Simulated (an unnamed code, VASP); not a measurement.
Two plane-wave programs on AlNi3

POSCAR

```
AlNi3
1.0
    0.0091803197      2.8086990902      2.8014686452
    2.8035150590      0.0061289969      2.8045199680
    2.8105818206      2.8188171747     -0.0009377647
Al Ni
1 3
Direct
    0.5179937806      0.4754529908      0.4812022906
    0.2347094222      0.2129657574      0.2359009799
    0.0527018359     -0.0376585175      0.0301498793
    0.7728995969      0.7206613382      0.8016672262
```

File INCAR.step1:

```
SYSTEM = AlNi3
PREC = Accurate ; ENCUT = 520
ISMEAR = 0 ; SIGMA = 0.1
LREAL = .False. ; LASPH = .True.
NELM = 80 ; NBANDS = 24
GGA = PE ; ALGO = Normal
EDIFF = 1E-4 ; LWAVE = .True.
LCHARG = .False.
```

The input INCAR.step2:

```
SYSTEM = AlNi3
PREC = Accurate ; ENCUT = 520
EDIFF = 1E-6 ; ISMEAR = 0
SIGMA = 0.1 ; LREAL = .False.
LASPH = .True. ; NELM = 80
ALGO = Normal ; ISIF = 2
LWAVE = .False. ; LCHARG = .False.
METAGGA = R2SCAN ; LMIXTAU = .True.
NBANDS = 24 ; ISTART = 1
```

KPOINTS

```
Automatic mesh
0
Gamma
  10 10 10
  0 0 0
```

Input for the unnamed code:

```yaml
crystal:
  lattice:
    - [0.0091803197, 2.8086990902, 2.8014686452]
    - [2.803515059, 0.0061289969, 2.804519968]
    - [2.8105818206, 2.8188171747, -0.0009377647]
  atoms:
    - { symbol: Al, position: [0.5179937806, 0.4754529908, 0.4812022906] }
    - { symbol: Ni, position: [0.2347094222, 0.2129657574, 0.2359009799] }
    - { symbol: Ni, position: [0.0527018359, -0.0376585175, 0.0301498793] }
    - { symbol: Ni, position: [0.7728995969, 0.7206613382, 0.8016672262] }
basis:
  ecutwfc: 500
kpoints:
  mp_grid: { grid: [10, 10, 10] }
hamiltonian:
  xc: r2scan
scf:
  occupations: { method: gaussian, width: 0.1 }
output:
  forces: true
  stress: true
  eigenvalues: true
```

Change from the starting cell: all atoms moved at random (sigma 0.1 Å), cell strained at random (1 %).

Alike in both runs: task single point; functional r2SCAN; k mesh 10 × 10 × 10; occupations gaussian, width 0.1 eV; no spin polarisation.

|  | VASP | unnamed code |
| --- | --- | --- |
| version | VASP 6.6.1 | unnamed code |
| potentials or method | VASP PAW PBE potentials, release 64 (Al, Ni) | scalar-relativistic, plane waves, PAW |
| plane-wave cutoff (eV) | 520 | 500 |
| valence electrons in the cell | 33 | 57 |

```csv
,VASP,unnamed code,unnamed code less VASP
gap on the k mesh at the Fermi level (eV),none,none,-
pressure (GPa),8.9,8.9,-0.05
"traceless stress, the component that is largest in VASP (GPa)",4.55,4.60,+0.046
rms of the force components (eV/Å),1.645,1.638,-0.0069
```

VASP's potentials were made for PBE, not for r2SCAN. Atom by atom the forces differ by 0.010 eV/Å (rms over components). A gap of «none» marks a metal or a gap that the smearing closes. VASP's potentials hold 33 valence electrons a cell and the unnamed code's 57, so a difference there can come from the potentials and not from the codes.

How long it took:

|  | unnamed code | VASP |
| --- | --- | --- |
| wall time | 5.3 min | not given |
| run on | 1 thread | 1 core |
| processor | Intel Xeon at 2.5 GHz (Skylake/Cascade Lake) | Intel Xeon Platinum 8375C (Ice Lake) |
| launch command | `dft run input.yaml --threads 1 --pin off --max-ram 2560MiB --backend cpu --events-out ev --progress --plain --runs-dir out` | `mpirun -np 1 vasp_std > vasp.out` |

Each time is that of a single run on a shared host, so it is rough. A run may also have computed things that aren't shown. The unnamed code was a development build. These times show the scale of the cost.
